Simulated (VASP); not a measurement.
# ZrTl2: single point with PBEsol

Crystal: ZrTl2.

```
CELL_PARAMETERS angstrom
5.12729 0.00000 -0.05127
-2.56365 4.44037 0.02564
-0.03091 0.00000 3.09108
ATOMIC_POSITIONS crystal
Zr 0.00000 0.00000 0.00000
Tl 0.33333 0.66667 0.50000
Tl 0.66667 0.33333 0.50000
```

```
Program             : VASP 6.6.1
Task                : single point
Functional          : PBEsol
Potentials or basis : VASP PAW PBE potentials, release 64 (Zr_sv, Tl_d)
Cutoff              : 520 eV
k mesh              : 8 × 8 × 8
Occupations         : gaussian, width 0.05 eV
Spin                : no spin polarisation
```

```json
{"Pressure": "0.0 GPa", "Band gap on the k mesh": "zero (band 19 reaches 9.28 eV, above the bottom of band 20 at 8.39 eV)"}
```

Forces on the atoms (eV/Å):
```
Zr   0.000  0.000  0.000
Tl   0.000 -0.002  0.000
Tl   0.000  0.002  0.000
```

Stress tensor (GPa, compression positive):
```
0.02 0.00 0.64
0.00 0.00 0.00
0.64 0.00 0.05
```

Levels at points of the mesh, in eV from the Fermi level:
```csv
k point,band 17,band 18,band 19,band 20,band 21,band 22
"(0.00, 0.00, 0.00)",-2.79,-2.79,-1.44,1.58,1.58,2.79
"(0.50, 0.00, 0.00)",-2.63,-2.45,-0.51,0.03,2.42,2.47
"(0.00, 0.50, 0.00)",-2.62,-2.45,-0.50,0.03,2.43,2.46
"(0.00, 0.00, 0.50)",-0.96,-0.96,-0.38,0.90,0.92,1.32
"(0.50, 0.00, 0.50)",-2.40,-2.40,-2.12,1.20,1.22,1.51
"(0.00, 0.50, 0.50)",-2.42,-2.41,-2.11,1.20,1.24,1.48
```

Wall time 9.7 min on 1 thread of Oxide Virtual Turin-like Processor (shared host), peak memory 0.34 GiB.

Caveat: the PAW data sets were made with another functional, which shifts forces and pressure a little; spin-orbit coupling is left out, which moves the levels of the heavy elements.
